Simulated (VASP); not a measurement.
Wanted: the native input for a VASP 6.6.1 run.

- Task: single point
- Functional: PBE
- Potentials or basis: VASP PAW PBE potentials, release 64 (Nd)
- Cutoff: 520 eV
- k mesh: 12 × 12 × 12
- Occupations: fermi-dirac, width 0.08 eV
- Spin: collinear spin, ferromagnetic start
- Starting moments: [3.0] μB
- Dipole correction: no
- Further INCAR settings: ALGO = Normal; EDIFF = 1e-06; NBANDS = 17

The structure of Nd lies in POSCAR:

```
Nd
1.0
    0.0000000000      2.5633294412      2.5633294412
    2.5633294412      0.0000000000      2.5633294412
    2.5633294412      2.5633294412      0.0000000000
Nd
1
Direct
    0.0000000000      0.0000000000      0.0000000000
```

This cell differs from its parent crystal: volume scaled by 0.97.

One way to write it, as run:

INCAR

```
ALGO     = Normal         # electronic algorithm
EDIFF    = 1E-6           # SCF threshold, eV
ENCUT    = 520            # plane-wave cutoff, eV
GGA      = PE             # functional
ISIF     = 2              # what is computed and relaxed
ISMEAR   = -1             # smearing method
ISPIN    = 2              # spin polarisation
LASPH    = True           # aspherical terms in the spheres
LCHARG   = False          # write CHGCAR
LMAXMIX  = 6              # l up to which the mixer works
LORBIT   = 11             # projections on sites
LREAL    = False          # projectors in reciprocal space
LWAVE    = False          # write WAVECAR
MAGMOM   = 3              # initial moments
NBANDS   = 17             # bands
NELM     = 150            # most SCF steps
PREC     = Accurate       # precision mode
SIGMA    = 0.08           # smearing width, eV
```

KPOINTS

```
k-points
0
Gamma
  12 12 12
```

Potentials or basis: VASP PAW PBE potentials, release 64 (Nd).

Command:

```bash
$ cat potpaw_PBE.64/Nd/POTCAR > POTCAR
$ mpirun -np 1 vasp_std > vasp.out
```

It gave:

```yaml
Pressure: 0.6 GPa
Net_moment: 4.12 μB per cell
Site_moments: Nd +3.37 μB
Valence_electrons_inside_the_program's_atomic_spheres: Nd 11.22
```

Caveat: the magnetic or orbital state may not be the lowest.

Run time: 100 s on 1 thread of Intel(R) Xeon(R) Platinum 8488C (Sapphire Rapids), on a shared host, peak memory 0.22 GiB.
